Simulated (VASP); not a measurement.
# NbC in VASP: a series of runs, part 2 of 2

VASP 6.6.1.

## (3) Single point, PBE

Input file INCAR:

```
SYSTEM = NbC
ALGO = Normal
EDIFF = 1E-6
ENCUT = 520
GGA = PE
GGA_COMPAT = .FALSE.
ISIF = 2
ISMEAR = 0
LASPH = .TRUE.
LCHARG = .FALSE.
LREAL = .FALSE.
LWAVE = .FALSE.
NBANDS = 16
NELM = 120
PREC = Accurate
SIGMA = 0.1
```

Input file KPOINTS:

```
k-points
0
G
  4 4 4
  0 0 0
```

Input file POSCAR:

```
NbC
1.0
    0.0000000000      2.2540454612      2.2540454612
    2.2540454612      0.0000000000      2.2540454612
    2.2540454612      2.2540454612      0.0000000000
Nb C
1 1
Direct
    0.0001674767     -0.0000210732      0.0004252354
    0.4987062237      0.5001627161      0.4967102569
```

Potentials or basis: VASP PAW PBE potentials, release 64 (Nb_sv, C).

Started as:

```bash
> cat potpaw_PBE.64/Nb_sv/POTCAR potpaw_PBE.64/C/POTCAR > POTCAR
> mpirun -np 1 vasp_std > vasp.out
```

OUTCAR:

```text
SYSTEM = NbC
   EDIFF = 1E-6
   ENCUT = 520
   GGA = PE
   ISIF = 2
   ISMEAR = 0
   LASPH = .TRUE.
   LREAL = .FALSE.
   NELM = 120
   PREC = Accurate

 ion  position               nearest neighbor table
   1  0.000  1.000  0.000-   2 2.24   2 2.25   2 2.25   2 2.26   2 2.26   2 2.27
   2  0.499  0.500  0.497-   1 2.24   1 2.25   1 2.25   1 2.26   1 2.26   1 2.27

  LATTYP: Found a face centered cubic cell.
 ALAT       =     4.5080909224

  Lattice vectors:

 A1 = (   0.0000000000,   2.2540454612,   2.2540454612)
 A2 = (   2.2540454612,   0.0000000000,   2.2540454612)
 A3 = (   2.2540454612,   2.2540454612,   0.0000000000)

Analysis of symmetry for initial positions (statically):
=====================================================================
 Subroutine PRICEL returns:
 Original cell was already a primitive cell.

 Routine SETGRP: Setting up the symmetry group for a
 face centered cubic supercell.

 Subroutine GETGRP returns: Found  1 space group operations
 (whereof  1 operations were pure point group operations)
 out of a pool of 48 trial point group operations.

The static configuration has the point symmetry C_1 .

Analysis of symmetry for dynamics (positions and initial velocities):
=====================================================================
 Subroutine PRICEL returns:
 Original cell was already a primitive cell.

 Routine SETGRP: Setting up the symmetry group for a
 face centered cubic supercell.

 Subroutine GETGRP returns: Found  1 space group operations
 (whereof  1 operations were pure point group operations)
 out of a pool of 48 trial point group operations.

The dynamic configuration has the point symmetry C_1 .

 Subroutine INISYM returns: Found  1 space group operations
 (whereof  1 operations are pure point group operations),
 and found     1 'primitive' translations

----------------------------------------------------------------------------------------

                                     Primitive cell

  volume of cell :      22.9044

  direct lattice vectors                    reciprocal lattice vectors
     0.000000000  2.254045461  2.254045461    -0.221823388  0.221823388  0.221823388
     2.254045461  0.000000000  2.254045461     0.221823388 -0.221823388  0.221823388
     2.254045461  2.254045461  0.000000000     0.221823388  0.221823388 -0.221823388

  length of vectors
     3.187701661  3.187701661  3.187701661     0.384209378  0.384209378  0.384209378

  position of ions in fractional coordinates (direct lattice)
     0.000167477  0.999978927  0.000425235
     0.498706224  0.500162716  0.496710257

  ion indices of the primitive-cell ions
   primitive index   ion index
                 1           1
                 2           2

----------------------------------------------------------------------------------------

 KPOINTS: k-points

Automatic generation of k-mesh.
 Grid dimensions read from file:
 generate k-points for:    4    4    4

 Generating k-lattice:

  Cartesian coordinates                     Fractional coordinates (reciprocal lattice)
    -0.055455847  0.055455847  0.055455847     0.250000000  0.000000000  0.000000000
     0.055455847 -0.055455847  0.055455847     0.000000000  0.250000000  0.000000000
     0.055455847  0.055455847 -0.055455847     0.000000000  0.000000000  0.250000000

  Length of vectors
     0.096052344  0.096052344  0.096052344

  Shift w.r.t. Gamma in fractional coordinates (k-lattice)
     0.000000000  0.000000000  0.000000000

 Subroutine IBZKPT returns following result:
 ===========================================

 Found     36 irreducible k-points:

 Following reciprocal coordinates:
            Coordinates               Weight
  0.000000  0.000000  0.000000      1.000000
  0.250000  0.000000  0.000000      2.000000
  0.000000  0.250000  0.000000      2.000000
  0.000000  0.000000  0.250000      2.000000
  0.250000  0.250000  0.250000      2.000000
  0.500000  0.000000  0.000000      1.000000
[... 16 lines left out ...]
  0.250000  0.500000  0.500000      2.000000
  0.500000  0.000000  0.250000      2.000000
 [... further k-points ...]
   k-points           NKPTS =     36   k-points in BZ     NKDIM =     36   number of bands    NBANDS=     16
   number of dos      NEDOS =    301   number of ions     NIONS =      2
   total plane-waves  NPLWV =  13824
   dimension x,y,z NGX =    24 NGY =   24 NGZ =   24
   dimension x,y,z NGXF=    48 NGYF=   48 NGZF=   48
   ions per type =               1   1
   NGX,Y,Z   is equivalent  to a cutoff of  12.52, 12.52, 12.52 a.u.
   NGXF,Y,Z  is equivalent  to a cutoff of  25.03, 25.03, 25.03 a.u.
 SYSTEM =  NbC
   PREC   = accura    normal or accurate (medium, high low for compatibility)
   ISTART =      0    job   : 0-new  1-cont  2-samecut
   ICHARG =      2    charge: 1-file 2-atom 10-const
   ISPIN  =      1    spin polarized calculation?
   LNONCOLLINEAR =      F non collinear calculations
   LSORBIT =      F    spin-orbit coupling
   LASPH  =      T    aspherical Exc in radial PAW
   ENCUT  =  520.0 eV  38.22 Ry    6.18 a.u.   5.93  5.93  5.93*2*pi/ulx,y,z
   NELM   =    120;   NELMIN=  2; NELMDL= -5     # of ELM steps
   EDIFF  = 0.1E-05   stopping-criterion for ELM
   LREAL  =      F    real-space projection
   EDIFFG = 0.1E-04   stopping-criterion for IOM
   NSW    =      0    number of steps for IOM
   IBRION =     -1    ionic relax: 0-MD 1-quasi-New 2-CG
   NFREE  =      0    steps in history (QN), initial steepest desc. (CG)
   ISIF   =      2    stress and relaxation
   ISYM   =      2    0-nonsym 1-usesym 2-fastsym
   POTIM  = 0.5000    time-step for ionic-motion
   TEBEG  =    0.0;   TEEND  =   0.0 temperature during run
   PSTRESS=    0.0 pullay stress
   NELECT =      17.0000    total number of electrons
   NUPDOWN=      -1.0000    fix difference up-down
   EMIN   =  10.00;   EMAX   =-10.00  energy-range for DOS
   EFERMI =   0.00;   METHOD = LEGACY
   ISMEAR =     0;   SIGMA  =   0.10  broadening in eV -4-tet -1-fermi 0-gaus
   EFERMI_NEDOS =   21; number of points for ismear=-14 and -15
   IALGO  =     38    algorithm
   IMIX   =      4    mixing-type and parameters
     AMIX     =   0.40;   BMIX     =  1.00
     AMIX_MAG =   1.60;   BMIX_MAG =  1.00
  volume/ion in A,a.u.               =      11.45        77.28
  Fermi-wavevector in a.u.,A,eV,Ry     =   1.482240  2.801027 29.892473  2.197035
  Thomas-Fermi vector in A             =   2.596050
   LORBIT       =      0    0 simple, 1 ext, 2 COOP (PROOUT), +10 PAW based schemes
   GGA     = PE    functional components
   LHFCALC =     F    Hartree Fock is set to
   AEXX    =    0.0000 exact exchange contribution
   IVDW    =     0    specifies the selected vdW correction
   LEPSILON=     F    determine dielectric tensor
   LRPA    =     F    only Hartree local field effects (RPA)
 non-spin polarized calculation
 Gauss-broadening in eV      SIGMA  =   0.10
  energy-cutoff  :      520.00
  volume of cell :       22.90
 maximum number of plane-waves:       636
   NGX = 11   NGY = 11   NGZ = 11

 number of electron      16.9999998 magnetization

 Free energy of the ion-electron system (eV)
  ---------------------------------------------------
  ext. energy  EPLUGINS =         0.00000000
  ---------------------------------------------------
  free energy    TOTEN  =       -20.37814805 eV

  energy without entropy =      -20.36860068  energy(sigma->0) =      -20.37337437

 E-fermi :  11.9961     XC(G=0): -12.9538

 val. band max:       11.8959753416   @ k =   0.2500   0.2500  -0.2500
 cond. band min:      12.0229755186   @ k =   0.0000   0.0000   0.0000
 fundamental gap:      0.1270001770
 Fermi energy:        11.9960902522

 k-point     1 :       0.0000    0.0000    0.0000
  band No.  band energies     occupation
      1     -43.6834      2.00000
      2     -19.4013      2.00000
      3     -19.4010      2.00000
      4     -19.4005      2.00000
      5      -1.0837      2.00000
      6      10.8938      2.00000
[... 8 lines left out ...]
     15      22.1781      0.00000
     16      33.9408      0.00000
[... 419 lines left out ...]
 k-point    24 :       0.5000    0.0000    0.2500
  band No.  band energies     occupation
      1     -43.5735      2.00000
      2     -20.0129      2.00000
      3     -19.6793      2.00000
      4     -19.5700      2.00000
      5       1.2062      2.00000
      6       6.5448      2.00000
[... 8 lines left out ...]
     15      24.4527      0.00000
     16      26.4029      0.00000

 [... further k-points ...]

------------------------ aborting loop because EDIFF is reached ----------------------------------------

  FORCE on cell =-STRESS in cart. coord.  units (eV):
  Direction    XX          YY          ZZ          XY          YZ          ZX
  --------------------------------------------------------------------------------------
  -------------------------------------------------------------------------------------
  Total       -0.4925712     -0.4776672     -0.5035953     -0.0135318     -0.0047952     -0.0032079
  in kB      -34.4557417    -33.4131945    -35.2268844     -0.9465597     -0.3354247     -0.2243942
  external PRESSURE =     -34.3652735 kB  Pullay stress =       0.0000000 kB

 VOLUME and BASIS-vectors are now :
 -----------------------------------------------------------------------------
  energy-cutoff  :      520.00
  volume of cell :       22.90
      direct lattice vectors                 reciprocal lattice vectors
     0.000000000  2.254045461  2.254045461    -0.221823388  0.221823388  0.221823388
     2.254045461  0.000000000  2.254045461     0.221823388 -0.221823388  0.221823388
     2.254045461  2.254045461  0.000000000     0.221823388  0.221823388 -0.221823388

 POSITION                                       TOTAL-FORCE (eV/Angst)
 -----------------------------------------------------------------------------------
      2.25496      0.00134      2.25438        -0.049713     -0.067817     -0.018989
      2.24700      2.24371      2.25150         0.049713      0.067817      0.018989
 -----------------------------------------------------------------------------------
    total drift:                               -0.000064     -0.000068     -0.000010

  FREE ENERGIE OF THE ION-ELECTRON SYSTEM (eV)
  ---------------------------------------------------
  free  energy   TOTEN  =       -20.3781480508 eV

  energy  without entropy=      -20.3686006822  energy(sigma->0) =      -20.37337437
```

stdout:

```text
POSCAR found type information on POSCAR NbC
 POSCAR found :  2 types and       2 ions
 scaLAPACK will be used
 LDA part: xc-table for (Slater+PW92), standard interpolation
 POSCAR, INCAR and KPOINTS ok, starting setup
 FFT: planning ... GRIDC
 FFT: planning ... GRID_SOFT
 FFT: planning ... GRID
 WAVECAR not read
 entering main loop
```

It took 21 s on 1 thread of Intel Xeon 8259CL, shared host; peak memory 0.14 GiB.

Results:

- Free energy: -20.3781 eV
- Pressure: -3.4 GPa
- Largest force: 0.086 eV/Å
- Band gap on the k mesh: zero (an odd number of electrons rules out a gap without spin polarisation)

Forces in eV/Å, atoms in the order of the input:
```
Nb  -0.050 -0.068 -0.019
C    0.050  0.068  0.019
```

Stress tensor (GPa, compression positive):
```
-3.45 -0.09 -0.02
-0.09 -3.34 -0.03
-0.02 -0.03 -3.52
```

Caveat: the k points lie up to 0.60 Å⁻¹ apart, too coarse for converged energies and pressures of a metal; an odd number of electrons without spin polarisation forces a metal; a magnetic or distorted state may lie lower.

## (4) Single point, PBE

Input file INCAR:

```
SYSTEM = NbC
PREC = Accurate ; ENCUT = 600
EDIFF = 1E-6 ; ISMEAR = 0
SIGMA = 0.1 ; LREAL = .FALSE.
LASPH = .TRUE. ; NELM = 120
ALGO = Normal ; ISIF = 2
LWAVE = .FALSE. ; LCHARG = .FALSE.
GGA = PE ; NBANDS = 16
ISYM = 0 ; GGA_COMPAT = .FALSE.
```

Input file KPOINTS:

```
regular mesh
0
G
  2 5 8
  0 0 0
```

Input file POSCAR:

```
NbC
1.0
    0.0000000000      2.2540454612      2.2540454612
    2.2540454612      0.0000000000      2.2540454612
    2.2540454612      2.2540454612      0.0000000000
Nb C
1 1
Direct
    0.0000000000      0.0000000000      0.0000000000
    0.5000000000      0.5000000000      0.5000000000
```

Potentials or basis: VASP PAW PBE potentials, release 64 (Nb_sv, C).

Started as:

```bash
> cat potpaw_PBE.64/Nb_sv/POTCAR potpaw_PBE.64/C/POTCAR > POTCAR
> mpirun -np 1 vasp_std > vasp.out
```

OUTCAR:

```text
SYSTEM = NbC
   PREC = Accurate
   ENCUT = 600
   EDIFF = 1E-6
   ISMEAR = 0
   LREAL = .FALSE.
   LASPH = .TRUE.
   NELM = 120
   ISIF = 2
   GGA = PE
   ISYM = 0

 ion  position               nearest neighbor table
   1  0.000  0.000  0.000-   2 2.25   2 2.25   2 2.25   2 2.25   2 2.25   2 2.25
   2  0.500  0.500  0.500-   1 2.25   1 2.25   1 2.25   1 2.25   1 2.25   1 2.25

IMPORTANT INFORMATION: All symmetrisations will be switched off!
NOSYMM: (Re-)initialisation of all symmetry stuff for point group C_1.

----------------------------------------------------------------------------------------

                                     Primitive cell

  volume of cell :      22.9044

  direct lattice vectors                    reciprocal lattice vectors
     0.000000000  2.254045461  2.254045461    -0.221823388  0.221823388  0.221823388
     2.254045461  0.000000000  2.254045461     0.221823388 -0.221823388  0.221823388
     2.254045461  2.254045461  0.000000000     0.221823388  0.221823388 -0.221823388

  length of vectors
     3.187701661  3.187701661  3.187701661     0.384209378  0.384209378  0.384209378

  position of ions in fractional coordinates (direct lattice)
     0.000000000  0.000000000  0.000000000
     0.500000000  0.500000000  0.500000000

  ion indices of the primitive-cell ions
   primitive index   ion index
                 1           1
                 2           2

----------------------------------------------------------------------------------------

 KPOINTS: regular mesh

Automatic generation of k-mesh.
 Grid dimensions read from file:
 generate k-points for:    2    5    8

 Generating k-lattice:

  Cartesian coordinates                     Fractional coordinates (reciprocal lattice)
    -0.110911694  0.110911694  0.110911694     0.500000000  0.000000000  0.000000000
     0.044364678 -0.044364678  0.044364678     0.000000000  0.200000000  0.000000000
     0.027727923  0.027727923 -0.027727923     0.000000000  0.000000000  0.125000000

[... 98 lines left out ...]
     AMIX_MAG =   1.60;   BMIX_MAG =  1.00
  volume/ion in A,a.u.               =      11.45        77.28
  Fermi-wavevector in a.u.,A,eV,Ry     =   1.482240  2.801027 29.892473  2.197035
  Thomas-Fermi vector in A             =   2.596050
   LORBIT       =      0    0 simple, 1 ext, 2 COOP (PROOUT), +10 PAW based schemes
   GGA     = PE    functional components
   LHFCALC =     F    Hartree Fock is set to
   AEXX    =    0.0000 exact exchange contribution
   IVDW    =     0    specifies the selected vdW correction
   LEPSILON=     F    determine dielectric tensor
   LRPA    =     F    only Hartree local field effects (RPA)
 non-spin polarized calculation
 Gauss-broadening in eV      SIGMA  =   0.10
  energy-cutoff  :      600.00
  volume of cell :       22.90
 maximum number of plane-waves:       779
 NGX is ok and might be reduce to    28
   NGX = 13   NGY = 13   NGZ = 13

 number of electron      17.0000000 magnetization

 Free energy of the ion-electron system (eV)
  ---------------------------------------------------
  ext. energy  EPLUGINS =         0.00000000
  ---------------------------------------------------
  free energy    TOTEN  =       -20.37513332 eV

  energy without entropy =      -20.37126439  energy(sigma->0) =      -20.37319885

 E-fermi :  12.1089     XC(G=0): -12.9469

 val. band max:       12.0973147876   @ k =   0.5000   0.2000   0.3750
 cond. band min:      12.3006877124   @ k =   0.5000  -0.2000   0.3750
 fundamental gap:      0.2033729248
 Fermi energy:        12.1089174196

 k-point     1 :       0.0000    0.0000    0.0000
  band No.  band energies     occupation
      1     -43.6593      2.00000
      2     -19.4020      2.00000
      3     -19.3802      2.00000
      4     -19.3566      2.00000
      5      -1.0619      2.00000
      6      10.9012      2.00000
[... 433 lines left out ...]
      3     -19.7315      2.00000
      4     -19.5898      2.00000
      5       1.1318      2.00000
      6       6.9946      2.00000
[... 8 lines left out ...]
     15      24.6663      0.00000
     16      25.8228      0.00000

 [... further k-points ...]

------------------------ aborting loop because EDIFF is reached ----------------------------------------

  FORCE on cell =-STRESS in cart. coord.  units (eV):
  Direction    XX          YY          ZZ          XY          YZ          ZX
  --------------------------------------------------------------------------------------
  -------------------------------------------------------------------------------------
  Total       -1.6416027     -0.1354683      0.2252799     -0.0141677     -0.1316569     -0.0439334
  in kB     -114.8313917     -9.4761143     15.7585037     -0.9910430     -9.2095038     -3.0731756
  external PRESSURE =     -36.1830007 kB  Pullay stress =       0.0000000 kB

 VOLUME and BASIS-vectors are now :
 -----------------------------------------------------------------------------
  energy-cutoff  :      600.00
  volume of cell :       22.90
      direct lattice vectors                 reciprocal lattice vectors
     0.000000000  2.254045461  2.254045461    -0.221823388  0.221823388  0.221823388
     2.254045461  0.000000000  2.254045461     0.221823388 -0.221823388  0.221823388
     2.254045461  2.254045461  0.000000000     0.221823388  0.221823388 -0.221823388

 POSITION                                       TOTAL-FORCE (eV/Angst)
 -----------------------------------------------------------------------------------
      0.00000      0.00000      0.00000        -0.000002     -0.000002     -0.000004
      2.25405      2.25405      2.25405         0.000002      0.000002      0.000004
 -----------------------------------------------------------------------------------
    total drift:                               -0.000010      0.000002     -0.000003

  FREE ENERGIE OF THE ION-ELECTRON SYSTEM (eV)
  ---------------------------------------------------
  free  energy   TOTEN  =       -20.3751333205 eV

  energy  without entropy=      -20.3712643893  energy(sigma->0) =      -20.37319885
```

OSZICAR:

```text
N       E                     dE             d eps       ncg     rms          rms(c)
DAV:   1     0.151971715967E+03    0.15197E+03   -0.95357E+03  1344   0.119E+03
DAV:   2    -0.171907248730E+02   -0.16916E+03   -0.15970E+03  1528   0.395E+02
DAV:   3    -0.240286446380E+02   -0.68379E+01   -0.66571E+01  1944   0.710E+01
DAV:   4    -0.243971898884E+02   -0.36855E+00   -0.36779E+00  1784   0.147E+01
DAV:   5    -0.244042799286E+02   -0.70900E-02   -0.70855E-02  1968   0.198E+00    0.129E+01
DAV:   6    -0.205112913528E+02    0.38930E+01   -0.79376E+00  2152   0.294E+01    0.362E+00
DAV:   7    -0.203854707866E+02    0.12582E+00   -0.60985E-01  1744   0.768E+00    0.233E+00
DAV:   8    -0.203867797647E+02   -0.13090E-02   -0.15300E-01  2288   0.426E+00    0.151E+00
DAV:   9    -0.203748162946E+02    0.11963E-01   -0.25767E-02  2096   0.197E+00    0.206E-01
DAV:  10    -0.203751935896E+02   -0.37729E-03   -0.14238E-03  1688   0.387E-01    0.517E-02
DAV:  11    -0.203751346271E+02    0.58962E-04   -0.10042E-04  1768   0.924E-02    0.259E-02
DAV:  12    -0.203751333110E+02    0.13160E-05   -0.69175E-06  1752   0.280E-02    0.706E-03
DAV:  13    -0.203751333205E+02   -0.95015E-08   -0.65120E-07  1264   0.904E-03
   1 F= -.20375133E+02 E0= -.20373199E+02  d E =-.386893E-02
```

Run time: 49 s. Hardware: 1 thread of Intel Xeon 8259CL, shared host; peak memory 0.17 GiB.

The run converged, but its numbers aren't listed here, since they failed a check.

Caveat: the k points lie up to 0.99 Å⁻¹ apart, too coarse for converged energies and pressures of a metal; an odd number of electrons without spin polarisation forces a metal; a magnetic or distorted state may lie lower.

The gap in the log of VASP goes by the Fermi energy; the results here count the filled bands.